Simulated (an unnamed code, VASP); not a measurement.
## CsNbCl2: VASP beside the unnamed code

```
Cs Nb Cl
1.0
     7.93966    0.00000    0.00000
    -3.96983    6.87594    0.00000
     0.00000    0.00000   11.29080
Cs Nb Cl
2 2 4
Direct
  0.00000 0.00000 0.77132
  0.00000 0.00000 0.22868
  0.33333 0.66667 0.00000
  0.66667 0.33333 0.00000
  0.50000 0.00000 0.00000
  0.00000 0.50000 0.00000
  0.50000 0.50000 0.00000
  0.00000 0.00000 0.50000
```

Alike in both runs: functional PBE; k mesh 6 × 6 × 2; occupations gaussian, width 0.1 eV; no spin polarisation.

The unnamed code relaxed the structure, and its values are those at the end. VASP's run is a single point on that final structure, the one shown.

|  | VASP | unnamed code |
| --- | --- | --- |
| version | VASP 6.6.1 | unnamed code |
| potentials or method | VASP PAW PBE potentials, release 64 (Cs_sv, Nb_sv, Cl) | scalar-relativistic, plane waves, PAW |
| plane-wave cutoff (eV) | 520 | 420 |
| valence electrons in the cell | 72 | 72 |

VASP gave:

- gap on the k mesh at the Fermi level (eV): none
- pressure (GPa): 0.2
- rms of the force components (eV/Å): 0.016

Which values does the unnamed code return?

gap on the k mesh at the Fermi level (eV): none; pressure (GPa): 0.2; rms of the force components (eV/Å): 0.010.

A gap of «none» marks a metal or a gap that the smearing closes.

Neither program's run includes spin-orbit coupling.

Time and hardware:

|  | VASP | unnamed code |
| --- | --- | --- |
| wall time | not given | 213 s |
| run on | 1 core | 1 thread |
| processor | virtual AMD Turin | AMD EPYC 7B13 (Zen 3) |
| launch command | `mpirun -np 1 vasp_std > vasp.out` | `dft run input.yaml --threads 1 --pin off --max-ram 2560MiB --backend cpu --events-out ev --progress --plain --runs-dir out` |

Each time is that of a single run on a host shared with other jobs, which can slow it. The unnamed code's time covers its whole relaxation, of 17 steps. The unnamed code was a development build. These times show the scale of the cost.
